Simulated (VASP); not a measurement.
# TmI4 (F-43m) in VASP: relaxation of cell and atoms with PBE

Aim: the relaxation of cell and atoms of TmI4 with PBE.

Everything below comes from runs of VASP 6.6.1. Logs are shortened: lines on timing, memory, paths and dates and some standing lists are left out, and cuts for length are marked.

**1. The cell of the first run**

Symmetry: F-43m, No. 216, cubic system. The conventional cell has a = 9.904 Å, b = 9.904 Å, c = 9.904 Å, α = 90.00°, β = 90.00°, γ = 90.00°. Within 5.5 Å of Tm (site symmetry -43m) lie 12 I at 4.17 Å. Within 4.0 Å of I (site symmetry 3m) lie 6 I at 3.02 to 3.99 Å.

The cell was generated, and may not be a known phase.

**2. Relaxation of cell and atoms, PBE**

Contents of INCAR:

```
SYSTEM = TmI4
PREC = Accurate ; ENCUT = 500
EDIFF = 1E-7 ; ISMEAR = 0
SIGMA = 0.2 ; LREAL = .False.
LASPH = .True. ; NELM = 200
ALGO = Normal ; ISIF = 3
LWAVE = .False. ; LCHARG = .False.
GGA = PE ; IBRION = 2
NSW = 36 ; EDIFFG = -0.08
GGA_COMPAT = .False. ; NELMIN = 4
LMAXMIX = 6
```

Contents of KPOINTS:

```
Automatic mesh
0
Gamma
  3 3 3
  0 0 0
```

Contents of POSCAR:

```
TmI4
1.0
    0.0000000000      4.9519888700      4.9519888700
    4.9519888700      0.0000000000      4.9519888700
    4.9519888700      4.9519888700      0.0000000000
Tm I
1 4
Direct
    0.5000000000      0.5000000000      0.5000000000
    0.1076931100      0.1076931100      0.1076931100
    0.1076931100      0.1076931100      0.6769206800
    0.1076931100      0.6769206800      0.1076931100
    0.6769206800      0.1076931100      0.1076931100
```

Potentials or basis: VASP PAW PBE potentials, release 64 (Tm_3, I), 4f in core.

Run with:

```
cat potpaw_PBE.64/Tm_3/POTCAR potpaw_PBE.64/I/POTCAR > POTCAR
mpirun -np 1 vasp_std > vasp.out
```

OUTCAR:

```text
SYSTEM = TmI4
   PREC = Accurate
   ENCUT = 500
   EDIFF = 1E-7
   ISMEAR = 0
   LREAL = .False.
   LASPH = .True.
   NELM = 200
   ISIF = 3
   GGA = PE
   IBRION = 2
   NSW = 36
   EDIFFG = -0.08
   NELMIN = 4

 ion  position               nearest neighbor table
   1  0.500  0.500  0.500-
   2  0.108  0.108  0.108-   3 3.02   4 3.02   5 3.02
   3  0.108  0.108  0.677-   2 3.02   4 3.02   5 3.02
   4  0.108  0.677  0.108-   2 3.02   3 3.02   5 3.02
   5  0.677  0.108  0.108-   2 3.02   3 3.02   4 3.02

  LATTYP: Found a face centered cubic cell.
 ALAT       =     9.9039777400

  Lattice vectors:

 A1 = (   0.0000000000,   4.9519888700,   4.9519888700)
 A2 = (   4.9519888700,   0.0000000000,   4.9519888700)
 A3 = (   4.9519888700,   4.9519888700,   0.0000000000)

Analysis of symmetry for initial positions (statically):
=====================================================================
 Subroutine PRICEL returns:
 Original cell was already a primitive cell.

 Routine SETGRP: Setting up the symmetry group for a
 face centered cubic supercell.

 Subroutine GETGRP returns: Found 24 space group operations
 (whereof 24 operations were pure point group operations)
 out of a pool of 48 trial point group operations.

The static configuration has the point symmetry T_d .

Analysis of symmetry for dynamics (positions and initial velocities):
=====================================================================
 Subroutine PRICEL returns:
 Original cell was already a primitive cell.

 Routine SETGRP: Setting up the symmetry group for a
 face centered cubic supercell.

 Subroutine GETGRP returns: Found 24 space group operations
 (whereof 24 operations were pure point group operations)
 out of a pool of 48 trial point group operations.

The dynamic configuration has the point symmetry T_d .

 Subroutine INISYM returns: Found 24 space group operations
 (whereof 24 operations are pure point group operations),
 and found     1 'primitive' translations

----------------------------------------------------------------------------------------

                                     Primitive cell

  volume of cell :     242.8673

  direct lattice vectors                    reciprocal lattice vectors
     0.000000000  4.951988870  4.951988870    -0.100969532  0.100969532  0.100969532
     4.951988870  0.000000000  4.951988870     0.100969532 -0.100969532  0.100969532
     4.951988870  4.951988870  0.000000000     0.100969532  0.100969532 -0.100969532

  length of vectors
     7.003169821  7.003169821  7.003169821     0.174884360  0.174884360  0.174884360

  position of ions in fractional coordinates (direct lattice)
     0.500000000  0.500000000  0.500000000
     0.107693110  0.107693110  0.107693110
     0.107693110  0.107693110  0.676920680
     0.107693110  0.676920680  0.107693110
     0.676920680  0.107693110  0.107693110

  ion indices of the primitive-cell ions
   primitive index   ion index
                 1           1
                 2           2
                 3           3
                 4           4
                 5           5

----------------------------------------------------------------------------------------

 KPOINTS: Automatic mesh

Automatic generation of k-mesh.
 Grid dimensions read from file:
 generate k-points for:    3    3    3

 Generating k-lattice:

  Cartesian coordinates                     Fractional coordinates (reciprocal lattice)
    -0.033656511  0.033656511  0.033656511     0.333333333  0.000000000  0.000000000
     0.033656511 -0.033656511  0.033656511     0.000000000  0.333333333  0.000000000
     0.033656511  0.033656511 -0.033656511     0.000000000  0.000000000  0.333333333

  Length of vectors
     0.058294787  0.058294787  0.058294787

  Shift w.r.t. Gamma in fractional coordinates (k-lattice)
     0.000000000  0.000000000  0.000000000

 Subroutine IBZKPT returns following result:
 ===========================================

 Found      4 irreducible k-points:

 Following reciprocal coordinates:
            Coordinates               Weight
  0.000000  0.000000  0.000000      1.000000
  0.333333  0.000000  0.000000      8.000000
  0.333333  0.333333  0.000000      6.000000
 -0.333333  0.333333  0.000000     12.000000
   k-points           NKPTS =      4   k-points in BZ     NKDIM =      4   number of bands    NBANDS=     22
   number of dos      NEDOS =    301   number of ions     NIONS =      5
   total plane-waves  NPLWV = 157464
   dimension x,y,z NGX =    54 NGY =   54 NGZ =   54
   dimension x,y,z NGXF=   108 NGYF=  108 NGZF=  108
   ions per type =               1   4
   NGX,Y,Z   is equivalent  to a cutoff of  12.82, 12.82, 12.82 a.u.
   NGXF,Y,Z  is equivalent  to a cutoff of  25.64, 25.64, 25.64 a.u.
 SYSTEM =  TmI4
   PREC   = accura    normal or accurate (medium, high low for compatibility)
   ISTART =      0    job   : 0-new  1-cont  2-samecut
   ICHARG =      2    charge: 1-file 2-atom 10-const
   ISPIN  =      1    spin polarized calculation?
   LNONCOLLINEAR =      F non collinear calculations
   LSORBIT =      F    spin-orbit coupling
   LASPH  =      T    aspherical Exc in radial PAW
   ENCUT  =  500.0 eV  36.75 Ry    6.06 a.u.  12.77 12.77 12.77*2*pi/ulx,y,z
   NELM   =    200;   NELMIN=  4; NELMDL= -5     # of ELM steps
   EDIFF  = 0.1E-06   stopping-criterion for ELM
   LREAL  =      F    real-space projection
   EDIFFG = -.8E-01   stopping-criterion for IOM
   NSW    =     36    number of steps for IOM
   IBRION =      2    ionic relax: 0-MD 1-quasi-New 2-CG
   NFREE  =      1    steps in history (QN), initial steepest desc. (CG)
   ISIF   =      3    stress and relaxation
   ISYM   =      2    0-nonsym 1-usesym 2-fastsym
   POTIM  = 0.5000    time-step for ionic-motion
   TEBEG  =    0.0;   TEEND  =   0.0 temperature during run
   PSTRESS=    0.0 pullay stress
   NELECT =      37.0000    total number of electrons
   NUPDOWN=      -1.0000    fix difference up-down
   EMIN   =  10.00;   EMAX   =-10.00  energy-range for DOS
   EFERMI =   0.00;   METHOD = LEGACY
   ISMEAR =     0;   SIGMA  =   0.20  broadening in eV -4-tet -1-fermi 0-gaus
   EFERMI_NEDOS =   21; number of points for ismear=-14 and -15
   IALGO  =     38    algorithm
   IMIX   =      4    mixing-type and parameters
     AMIX     =   0.40;   BMIX     =  1.00
     AMIX_MAG =   1.60;   BMIX_MAG =  1.00
  volume/ion in A,a.u.               =      48.57       327.79
  Fermi-wavevector in a.u.,A,eV,Ry     =   0.874351  1.652284 10.401510  0.764489
  Thomas-Fermi vector in A             =   1.993870
   LORBIT       =      0    0 simple, 1 ext, 2 COOP (PROOUT), +10 PAW based schemes
   GGA     = PE    functional components
   LHFCALC =     F    Hartree Fock is set to
   AEXX    =    0.0000 exact exchange contribution
   IVDW    =     0    specifies the selected vdW correction
   LEPSILON=     F    determine dielectric tensor
   LRPA    =     F    only Hartree local field effects (RPA)
 conjugate gradient relaxation of ions
 non-spin polarized calculation
 Gauss-broadening in eV      SIGMA  =   0.20
  energy-cutoff  :      500.00
  volume of cell :      242.87
 maximum number of plane-waves:      6183
 NGX is ok and might be reduce to    54
   NGX = 25   NGY = 25   NGZ = 25

--------------------------------------- Ionic step        1  -------------------------------------------

 number of electron      37.0000000 magnetization

 Free energy of the ion-electron system (eV)
  ---------------------------------------------------
  ext. energy  EPLUGINS =         0.00000000
  ---------------------------------------------------
  free energy    TOTEN  =        -6.55350936 eV

  energy without entropy =       -6.32126895  energy(sigma->0) =       -6.43738915

------------------------ aborting loop because EDIFF is reached ----------------------------------------

  FORCE on cell =-STRESS in cart. coord.  units (eV):
  Direction    XX          YY          ZZ          XY          YZ          ZX
  --------------------------------------------------------------------------------------
  -------------------------------------------------------------------------------------
  Total        4.8653962      4.8653962      4.8653962      0.0000000      0.0000000      0.0000000
  in kB       32.0966586     32.0966586     32.0966586      0.0000000      0.0000000      0.0000000
  external PRESSURE =      32.0966586 kB  Pullay stress =       0.0000000 kB

 VOLUME and BASIS-vectors are now :
 -----------------------------------------------------------------------------
  energy-cutoff  :      500.00
  volume of cell :      242.87
      direct lattice vectors                 reciprocal lattice vectors
     0.000000000  4.951988870  4.951988870    -0.100969532  0.100969532  0.100969532
     4.951988870  0.000000000  4.951988870     0.100969532 -0.100969532  0.100969532
     4.951988870  4.951988870  0.000000000     0.100969532  0.100969532 -0.100969532
[... 118 lines left out ...]
 POSITION                                       TOTAL-FORCE (eV/Angst)
 -----------------------------------------------------------------------------------
      5.06498      5.06498      5.06498         0.000000      0.000000      0.000000
      1.24685      1.24685      1.24685         0.231000      0.231000      0.231000
      3.81813      3.81813      1.24685        -0.231000     -0.231000      0.231000
      3.81813      1.24685      3.81813        -0.231000      0.231000     -0.231000
      1.24685      3.81813      3.81813         0.231000     -0.231000     -0.231000
 -----------------------------------------------------------------------------------
    total drift:                               -0.000056     -0.000056     -0.000056

  FREE ENERGIE OF THE ION-ELECTRON SYSTEM (eV)
  ---------------------------------------------------
  free  energy   TOTEN  =        -8.5685347902 eV

  energy  without entropy=       -8.3497789453  energy(sigma->0) =       -8.45915687

--------------------------------------- Ionic step        5  -------------------------------------------

 number of electron      36.9999998 magnetization

 Free energy of the ion-electron system (eV)
  ---------------------------------------------------
  ext. energy  EPLUGINS =         0.00000000
  ---------------------------------------------------
  free energy    TOTEN  =        -8.74027000 eV

  energy without entropy =       -8.54557217  energy(sigma->0) =       -8.64292109

 E-fermi :   2.7502     XC(G=0):  -7.5655

 val. band max:        2.7457578692   @ k =   0.3333   0.3333   0.0000
 cond. band min:       2.7672192447   @ k =   0.3333   0.3333   0.0000
 fundamental gap:      0.0214613756
 Fermi energy:         2.7501869809

 k-point     1 :       0.0000    0.0000    0.0000
  band No.  band energies     occupation
      1     -26.0430      2.00000
      2     -26.0430      2.00000
      3     -26.0430      2.00000
      4     -10.9570      2.00000
      5      -9.3749      2.00000
      6      -9.3749      2.00000
[... 14 lines left out ...]
     21       3.6063      0.00000
     22       3.6063      0.00000
[... 95 lines left out ...]
 POSITION                                       TOTAL-FORCE (eV/Angst)
 -----------------------------------------------------------------------------------
      4.90310      4.90310      4.90310         0.000000     -0.000000      0.000000
      1.23829      1.23829      1.23829        -0.042147     -0.042147     -0.042147
      3.66480      3.66480      1.23829         0.042147      0.042147     -0.042147
      3.66480      1.23829      3.66480         0.042147     -0.042147      0.042147
      1.23829      3.66480      3.66480        -0.042147      0.042147      0.042147
 -----------------------------------------------------------------------------------
    total drift:                               -0.000054     -0.000054     -0.000054

  FREE ENERGIE OF THE ION-ELECTRON SYSTEM (eV)
  ---------------------------------------------------
  free  energy   TOTEN  =        -8.7402699994 eV

  energy  without entropy=       -8.5455721740  energy(sigma->0) =       -8.64292109

 reached required accuracy - stopping structural energy minimisation
```

Run time: 2.5 min. Hardware: 1 thread of Intel Xeon 6975P-C (Granite Rapids), shared host; peak memory 0.41 GiB.

Results:

| Item | Value |
| --- | --- |
| Free energy | -8.7403 eV |
| Relaxed volume | 47.15 Å³/atom |
| Relaxed cell | a = 6.934 Å, b = 6.934 Å, c = 6.934 Å, α = 60.00°, β = 60.00°, γ = 60.00° |
| Space group after relaxing (to 0.1 Å) | F-43m (No. 216) |
| Energy gained by relaxing | 437.4 meV/atom |
| Ionic steps | 5 |
| Pressure after relaxing | -0.1 GPa |
| Largest force after relaxing | 0.073 eV/Å |
| Band gap on the k mesh | zero (an odd number of electrons rules out a gap without spin polarisation) |

Forces in eV/Å, atoms in the order of the input:
```
Tm   0.000  0.000  0.000
I   -0.042 -0.042 -0.042
I    0.042  0.042 -0.042
I    0.042 -0.042  0.042
I   -0.042  0.042  0.042
```

Step by step:
| step | energy change (eV) | largest force (eV/Å) | pressure (GPa) | volume (Å³) |
| --- | --- | --- | --- | --- |
| 1 | 0.0000 | 4.0280 | 3.21 | 242.87 |
| 2 | -1.6556 | 0.7500 | -1.71 | 278.70 |
| 3 | -1.6660 | 0.5822 | -1.92 | 283.08 |
| 4 | -2.0150 | 0.4001 | -1.42 | 259.87 |
| 5 | -2.1868 | 0.0730 | -0.11 | 235.74 |

Final structure:
```
Tm I
1.0
     0.00000    4.90310    4.90310
     4.90310    0.00000    4.90310
     4.90310    4.90310    0.00000
Tm I
1 4
Direct
  0.50000 0.50000 0.50000
  0.12628 0.12628 0.12628
  0.12628 0.12628 0.62117
  0.12628 0.62117 0.12628
  0.62117 0.12628 0.12628
```

Caveat: the k points lie up to 0.37 Å⁻¹ apart in the final cell, too coarse for converged energies and pressures of a metal; spin-orbit coupling is left out, which moves the levels of the heavy elements; the 4f electrons are frozen in the core, so they carry no moment and show no levels; an odd number of electrons without spin polarisation forces a metal; a magnetic or distorted state may lie lower; the run has no spin polarisation; the relaxation stopped at a loose force limit of 0.08 eV/Å, so its end isn't a converged minimum. Spin polarisation is off, so any magnetic state and its effect on volume and gap are missing.

The gap in the log of VASP goes by the Fermi energy; the results here count the filled bands.